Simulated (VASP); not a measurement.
Runs of VASP 6.6.1 on SnSe2. It takes space group R-3m (No. 166, trigonal). The conventional cell has a = 3.825 Å, b = 3.825 Å, c = 19.005 Å, α = 90.00°, β = 90.00°, γ = 120.00°. Within 3.6 Å of Sn (site symmetry -3m) lie 6 Se at 2.71 Å. Se (site symmetry 3m) has 3 Sn at 2.71 Å within 3.6 Å. 

```tsv
task	level	potentials or basis	k mesh	cutoff (eV)	GW scheme	GW iterations	cutoff of the response function	frequency points	empty bands	gap on the mesh (eV)	pressure (GPa)	largest force (eV/Å)
single point	LDA	VASP PAW LDA potentials, release 64 (Sn_d, Se)	2 × 2 × 2	500	-	-	-	-	-	0.19	(c)	0.42
single point	PBE	VASP PAW PBE potentials, release 64 (Sn_d, Se)	8 × 8 × 8	500	-	-	-	-	-	0.32	(b)	0.26
single point	r2SCAN	VASP PAW PBE potentials, release 64 (Sn_d, Se)	4 × 4 × 4	550	-	-	-	-	-	0.69	1.3	0.05
single point	PBEsol	VASP PAW PBE potentials, release 64 (Sn_d, Se)	4 × 4 × 4	500	-	-	-	-	-	0.32	0.6	(a)
```

Alike in all rows: no spin polarisation; cell a = 6.709 Å, angles 33.1°, 3 atoms; smearing gaussian 0.01 eV.

Question: Estimate the missing entries.

Answer: (a) 0.02; (b) 2.9; (c) 4.4.

Caveats: some runs use coarse meshes; spin-orbit coupling is left out, which moves the levels of the heavy elements; the PAW data sets were made with another functional, which shifts forces and pressure a little (some runs).

A k mesh can miss the band edges, and the runs leave out spin-orbit coupling on Se, Sn.

Wall-clock times with 3 atoms in the input: LDA single point, 11 s; PBEsol single point, 31 s; PBE single point, 2 min; r2SCAN single point, 3 min. They ran on one MPI rank of Intel Xeon 6975P-C (Granite Rapids). Launch command: `mpirun -np 1 vasp_std > vasp.out`. The times give a sense of scale, and aren't a controlled comparison. The hosts were shared with other jobs, which can slow a run.
